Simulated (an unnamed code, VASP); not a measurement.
## TiC in VASP and in the unnamed code

The input POSCAR:

```
TiC
1.0
    0.0000000000      2.1640000000      2.1640000000
    2.1640000000      0.0000000000      2.1640000000
    2.1640000000      2.1640000000      0.0000000000
Ti C
1 1
Direct
    0.0346580407      0.0346580407     -0.0346580407
    0.5000000000      0.5000000000      0.5000000000
```

INCAR.step1

```
PREC = Accurate ; ENCUT = 520
ISMEAR = 0 ; SIGMA = 0.15
LREAL = F ; LASPH = T
NELM = 100 ; NBANDS = 15
GGA = PE ; ALGO = Normal
EDIFF = 1E-4 ; LWAVE = T
LCHARG = F
```

The input INCAR.step2:

```
PREC = Accurate ; ENCUT = 520
EDIFF = 1E-6 ; ISMEAR = 0
SIGMA = 0.15 ; LREAL = F
LASPH = T ; NELM = 100
ALGO = Normal ; ISIF = 2
LWAVE = F ; LCHARG = F
METAGGA = R2SCAN ; LMIXTAU = T
NBANDS = 15 ; ISTART = 1
```

File KPOINTS:

```
regular mesh
0
Gamma
  18 18 18
```

Input for the unnamed code:

```yaml
crystal:
  lattice:
    - [0.0, 2.164, 2.164]
    - [2.164, 0.0, 2.164]
    - [2.164, 2.164, 0.0]
  atoms:
    - { symbol: Ti, position: [0.0346580407, 0.0346580407, -0.0346580407] }
    - { symbol: C, position: [0.5, 0.5, 0.5] }
basis:
  ecutwfc: 500
kpoints:
  mp_grid: { grid: [18, 18, 18] }
hamiltonian:
  xc: r2scan
scf:
  occupations: { method: gaussian, width: 0.15 }
output:
  forces: true
  stress: true
  eigenvalues: true
  write_density: true
  write_potential: true
  elf: true
  volumetric_format: npy
```

Change from the starting cell: all Ti atoms moved -0.150 Å, as atom 1 towards its neighbour atom 2 (C) at 2.164 Å.

Alike in both runs: task single point; functional r2SCAN; k mesh 18 × 18 × 18; occupations gaussian, width 0.15 eV; no spin polarisation.

|  | VASP | unnamed code |
| --- | --- | --- |
| version | VASP 6.6.1 | unnamed code |
| potentials or method | VASP PAW PBE potentials, release 64 (Ti_sv, C) | scalar-relativistic, plane waves, PAW |
| plane-wave cutoff (eV) | 520 | 500 |
| valence electrons in the cell | 16 | 16 |

```tsv
	VASP	unnamed code	unnamed code less VASP
gap on the k mesh at the Fermi level (eV)	none	none	-
pressure (GPa)	3.6	2.7	-0.97
traceless stress, the component that is largest in VASP (GPa)	4.60	4.45	-0.142
rms of the force components (eV/Å)	0.793	0.774	-0.0197
```

VASP's potentials were made for PBE, not for r2SCAN. Atom by atom the forces differ by 0.020 eV/Å (rms over components). A gap of «none» marks a metal or a gap that the smearing closes.

Run times:

|  | VASP | unnamed code |
| --- | --- | --- |
| wall time | not given | 69 s |
| run on | 1 core | 1 thread |
| processor | Intel Xeon 6975P-C (Granite Rapids) | Intel Xeon at 2.5 GHz (Skylake/Cascade Lake) |
| launch command | `mpirun -np 1 vasp_std > vasp.out` | `dft run input.yaml --threads 1 --pin off --max-ram 2560MiB --backend cpu --events-out ev --progress --plain --runs-dir out` |

Each run was timed once on a shared host, so it is rough. A time includes anything else that the run computed. The unnamed code was a development build.
